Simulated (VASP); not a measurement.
# CdTe (F-43m) in VASP: notebook

Runs on CdTe. Level: r2SCAN. Tasks: single point.

Everything below comes from runs of VASP 6.6.1. Logs are shortened: lines on timing, memory, paths and dates and some standing lists are left out, and cuts for length are marked.

## 1. The cell of the first run

The structure is cubic, space group F-43m (No. 216). The conventional cell has a = 6.494 Å, b = 6.494 Å, c = 6.494 Å, α = 90.00°, β = 90.00°, γ = 90.00°. Cd (site symmetry -43m) has 4 Te at 2.81 Å within 3.7 Å. Within 3.7 Å of Te (site symmetry -43m) lie 4 Cd at 2.81 Å.

## 2. Single point, r2SCAN, non-collinear spin, zero start, spin-orbit coupling (strain -1.0%)

File POSCAR:

```
CdTe
1.0
    0.0000000000      3.2471555650      3.2471555650
    3.2471555650      0.0000000000      3.2471555650
    3.2471555650      3.2471555650      0.0000000000
Cd Te
1 1
Direct
    0.0000000000      0.0000000000      0.0000000000
    0.2500000000      0.2500000000      0.2500000000
```

File INCAR.step1:

```
PREC = Accurate ; ENCUT = 520
ISMEAR = -1 ; SIGMA = 0.02
LREAL = F ; LASPH = T
NELM = 150 ; MAGMOM = 0 0 0 0 0 0
LSORBIT = T ; GGA_COMPAT = F
NBANDS = 30 ; GGA = PE
ALGO = Normal ; EDIFF = 1E-4
LWAVE = T ; LCHARG = F
```

File INCAR.step2:

```
PREC = Accurate ; ENCUT = 520
EDIFF = 1E-7 ; ISMEAR = -1
SIGMA = 0.02 ; LREAL = F
LASPH = T ; NELM = 150
ALGO = Normal ; ISIF = 2
LWAVE = F ; LCHARG = T
MAGMOM = 0 0 0 0 0 0 ; LORBIT = 11
LSORBIT = T ; GGA_COMPAT = F
LORBMOM = T ; METAGGA = R2SCAN
LMIXTAU = T ; LVHAR = T
NBANDS = 30 ; ISTART = 1
```

File KPOINTS:

```
regular mesh
0
Gamma
  6 6 6
```

Potentials or basis: VASP PAW PBE potentials, release 64 (Cd, Te).

Run with:

```
$ cat potpaw_PBE.64/Cd/POTCAR potpaw_PBE.64/Te/POTCAR > POTCAR
$ cp INCAR.step1 INCAR
$ mpirun -np 1 vasp_ncl > vasp.out
$ cp INCAR.step2 INCAR
$ mpirun -np 1 vasp_ncl > vasp.out
```

OUTCAR:

```text
PREC = Accurate
   ENCUT = 520
   EDIFF = 1E-7
   ISMEAR = -1
   LREAL = F
   LASPH = T
   NELM = 150
   ISIF = 2
   LORBIT = 11
   LSORBIT = T
   METAGGA = R2SCAN
   ISTART = 1

 ion  position               nearest neighbor table
   1  0.000  0.000  0.000-   2 2.81   2 2.81   2 2.81   2 2.81
   2  0.250  0.250  0.250-   1 2.81   1 2.81   1 2.81   1 2.81

  LATTYP: Found a face centered cubic cell.
 ALAT       =     6.4943111300

  Lattice vectors:

 A1 = (   0.0000000000,   3.2471555650,   3.2471555650)
 A2 = (   3.2471555650,   0.0000000000,   3.2471555650)
 A3 = (   3.2471555650,   3.2471555650,   0.0000000000)

Analysis of symmetry for initial positions (statically):
=====================================================================
 Subroutine PRICEL returns:
 Original cell was already a primitive cell.

 Routine SETGRP: Setting up the symmetry group for a
 face centered cubic supercell.

 Subroutine GETGRP returns: Found 24 space group operations
 (whereof 24 operations were pure point group operations)
 out of a pool of 48 trial point group operations.

The static configuration has the point symmetry T_d .

Analysis of symmetry for dynamics (positions and initial velocities):
=====================================================================
 Subroutine PRICEL returns:
 Original cell was already a primitive cell.

 Routine SETGRP: Setting up the symmetry group for a
 face centered cubic supercell.

 Subroutine GETGRP returns: Found 24 space group operations
 (whereof 24 operations were pure point group operations)
 out of a pool of 48 trial point group operations.

The dynamic configuration has the point symmetry T_d .

Analysis of structural, dynamic, and magnetic symmetry:
=====================================================================
 Subroutine PRICEL returns:
 Original cell was already a primitive cell.

 Routine SETGRP: Setting up the symmetry group for a
 face centered cubic supercell.

 Subroutine GETGRP returns: Found 24 space group operations
 (whereof 24 operations were pure point group operations)
 out of a pool of 48 trial point group operations.

The overall configuration has the point symmetry T_d .

 Subroutine INISYM returns: Found 24 space group operations
 (whereof 24 operations are pure point group operations),
 and found     1 'primitive' translations

----------------------------------------------------------------------------------------

                                     Primitive cell

  volume of cell :      68.4761

  direct lattice vectors                    reciprocal lattice vectors
     0.000000000  3.247155565  3.247155565    -0.153980920  0.153980920  0.153980920
     3.247155565  0.000000000  3.247155565     0.153980920 -0.153980920  0.153980920
     3.247155565  3.247155565  0.000000000     0.153980920  0.153980920 -0.153980920

  length of vectors
     4.592171439  4.592171439  4.592171439     0.266702776  0.266702776  0.266702776

  position of ions in fractional coordinates (direct lattice)
     0.000000000  0.000000000  0.000000000
     0.250000000  0.250000000  0.250000000

  ion indices of the primitive-cell ions
   primitive index   ion index
                 1           1
                 2           2

----------------------------------------------------------------------------------------

 KPOINTS: regular mesh

Automatic generation of k-mesh.
 Grid dimensions read from file:
 generate k-points for:    6    6    6

 Generating k-lattice:

  Cartesian coordinates                     Fractional coordinates (reciprocal lattice)
    -0.025663487  0.025663487  0.025663487     0.166666667  0.000000000  0.000000000
     0.025663487 -0.025663487  0.025663487     0.000000000  0.166666667  0.000000000
[... 91 lines left out ...]

 number of electron      17.9999998 magnetization      -0.0000000     -0.0000000     -0.0000000

 number of electron      17.9999998 magnetization      -0.0000000     -0.0000000      0.0000000

 number of electron      17.9999998 magnetization       0.0000000      0.0000000     -0.0000000

 Free energy of the ion-electron system (eV)
  ---------------------------------------------------
  ext. energy  EPLUGINS =         0.00000000
  ---------------------------------------------------
  free energy    TOTEN  =       -46.74960625 eV

  energy without entropy =      -46.74960625  energy(sigma->0) =      -46.74960625

 E-fermi :   2.7334     XC(G=0):  -9.0745

 val. band max:        2.3130688294   @ k =   0.0000   0.0000   0.0000
 cond. band min:       3.2997947025   @ k =   0.0000   0.0000   0.0000
 fundamental gap:      0.9867258731
 Fermi energy:         2.7333515629

 k-point     1 :       0.0000    0.0000    0.0000
  band No.  band energies     occupation
      1      -9.4386      1.00000
      2      -9.4386      1.00000
      3      -6.8065      1.00000
      4      -6.8065      1.00000
      5      -6.8065      1.00000
      6      -6.8065      1.00000
[... 715 lines left out ...]
     29      13.5942      0.00000
     30      13.7141      0.00000

------------------------ aborting loop because EDIFF is reached ----------------------------------------

  FORCE on cell =-STRESS in cart. coord.  units (eV):
  Direction    XX          YY          ZZ          XY          YZ          ZX
  --------------------------------------------------------------------------------------
  -------------------------------------------------------------------------------------
  Total        0.6025313      0.6025313      0.6025313      0.0000000      0.0000000     -0.0000000
  in kB       14.0977857     14.0977857     14.0977857      0.0000000      0.0000000     -0.0000000
  external PRESSURE =      14.0977857 kB  Pullay stress =       0.0000000 kB

 VOLUME and BASIS-vectors are now :
 -----------------------------------------------------------------------------
  energy-cutoff  :      520.00
  volume of cell :       68.48
      direct lattice vectors                 reciprocal lattice vectors
     0.000000000  3.247155565  3.247155565    -0.153980920  0.153980920  0.153980920
     3.247155565  0.000000000  3.247155565     0.153980920 -0.153980920  0.153980920
     3.247155565  3.247155565  0.000000000     0.153980920  0.153980920 -0.153980920

 POSITION                                       TOTAL-FORCE (eV/Angst)
 -----------------------------------------------------------------------------------
      0.00000      0.00000      0.00000         0.000000      0.000000      0.000000
      1.62358      1.62358      1.62358        -0.000000     -0.000000     -0.000000
 -----------------------------------------------------------------------------------
    total drift:                                0.000000      0.000000      0.000000

  FREE ENERGIE OF THE ION-ELECTRON SYSTEM (eV)
  ---------------------------------------------------
  free  energy   TOTEN  =       -46.7496062500 eV

  energy  without entropy=      -46.7496062500  energy(sigma->0) =      -46.74960625

 orbital moment (x)

 # of ion     p       d       tot
 ----------------------------------------
  1        -0.000   0.000   0.000
  2        -0.000  -0.000  -0.000
 ----------------------------------------
           -0.000   0.000   0.000

 orbital moment (y)

 # of ion     p       d       tot
 ----------------------------------------
  1        -0.000  -0.000  -0.000
  2        -0.000  -0.000  -0.000
 ----------------------------------------
           -0.000  -0.000  -0.000

 orbital moment (z)

 # of ion     p       d       tot
 ----------------------------------------
  1         0.000   0.000   0.000
  2         0.000  -0.000  -0.000
 ----------------------------------------
            0.000  -0.000  -0.000

 Spin-Orbit-Coupling matrix elements

 Ion:    1  E_soc:     -0.0580137
 l=   1
     0.0000000    -0.0028684    -0.0028684
    -0.0028684     0.0000000    -0.0028684
    -0.0028684    -0.0028684     0.0000000
 l=   2
     0.0000000    -0.0013771     0.0000000    -0.0013771    -0.0054234
    -0.0013771     0.0000000    -0.0040676    -0.0013771    -0.0013559
     0.0000000    -0.0040676     0.0000000    -0.0040676     0.0000000
    -0.0013771    -0.0013771    -0.0040676     0.0000000    -0.0013559
    -0.0054234    -0.0013559     0.0000000    -0.0013559     0.0000000
 l=   3
     0.0000000     0.0000000     0.0000000     0.0000000     0.0000000     0.0000000     0.0000000
     0.0000000     0.0000000     0.0000000     0.0000000     0.0000000     0.0000000     0.0000000
     0.0000000     0.0000000     0.0000000     0.0000000     0.0000000     0.0000000     0.0000000
     0.0000000     0.0000000     0.0000000     0.0000000     0.0000000     0.0000000     0.0000000
     0.0000000     0.0000000     0.0000000     0.0000000     0.0000000     0.0000000     0.0000000
     0.0000000     0.0000000     0.0000000     0.0000000     0.0000000     0.0000000     0.0000000
     0.0000000     0.0000000     0.0000000     0.0000000     0.0000000     0.0000000     0.0000000

 Ion:    2  E_soc:     -0.1795265
 l=   1
     0.0000000    -0.0298500    -0.0298500
    -0.0298500     0.0000000    -0.0298500
    -0.0298500    -0.0298500     0.0000000
 l=   2
     0.0000000    -0.0000293     0.0000000    -0.0000293    -0.0000418
    -0.0000293     0.0000000    -0.0000314    -0.0000293    -0.0000105
     0.0000000    -0.0000314     0.0000000    -0.0000314     0.0000000
    -0.0000293    -0.0000293    -0.0000314     0.0000000    -0.0000105
    -0.0000418    -0.0000105     0.0000000    -0.0000105     0.0000000
 l=   3
     0.0000000     0.0000000     0.0000000     0.0000000     0.0000000     0.0000000     0.0000000
     0.0000000     0.0000000     0.0000000     0.0000000     0.0000000     0.0000000     0.0000000
     0.0000000     0.0000000     0.0000000     0.0000000     0.0000000     0.0000000     0.0000000
     0.0000000     0.0000000     0.0000000     0.0000000     0.0000000     0.0000000     0.0000000
     0.0000000     0.0000000     0.0000000     0.0000000     0.0000000     0.0000000     0.0000000
     0.0000000     0.0000000     0.0000000     0.0000000     0.0000000     0.0000000     0.0000000
     0.0000000     0.0000000     0.0000000     0.0000000     0.0000000     0.0000000     0.0000000

 total charge

# of ion       s       p       d       tot
------------------------------------------
    1        0.450   0.311   9.547  10.308
    2        1.351   2.108   0.021   3.480
--------------------------------------------------
tot          1.801   2.419   9.568  13.788

 magnetization (x)

# of ion       s       p       d       tot
------------------------------------------
    1        0.000   0.000  -0.000   0.000
    2        0.000  -0.000   0.000  -0.000
--------------------------------------------------
tot          0.000   0.000  -0.000   0.000

 magnetization (y)

# of ion       s       p       d       tot
------------------------------------------
    1        0.000   0.000   0.000   0.000
    2        0.000   0.000   0.000   0.000
--------------------------------------------------
tot          0.000   0.000   0.000   0.000

 magnetization (z)

# of ion       s       p       d       tot
------------------------------------------
    1        0.000   0.000   0.000   0.000
    2       -0.000   0.000   0.000  -0.000
--------------------------------------------------
tot          0.000   0.000   0.000   0.000
```

It took 8.8 min on 1 thread of Intel Xeon Platinum 8375C at 2.90GHz (Ice Lake), shared host; peak memory 0.49 GiB.

What came out:

| Quantity | Value |
| --- | --- |
| Free energy | -46.7496 eV |
| Pressure | 1.4 GPa |
| Net moment | 0.00 μB per cell |
| Valence electrons inside the program's atomic spheres | Cd 10.31; Te 3.48 |

Moments on the atoms (μB; x, y, z):
```
Cd  0.00 0.00 0.00
Te  0.00 0.00 0.00
```

Caveat: the cell differs from its parent crystal (strain -1.0%); the PAW data sets were made with another functional, which shifts forces and pressure a little.

[end of part 1 of 2]
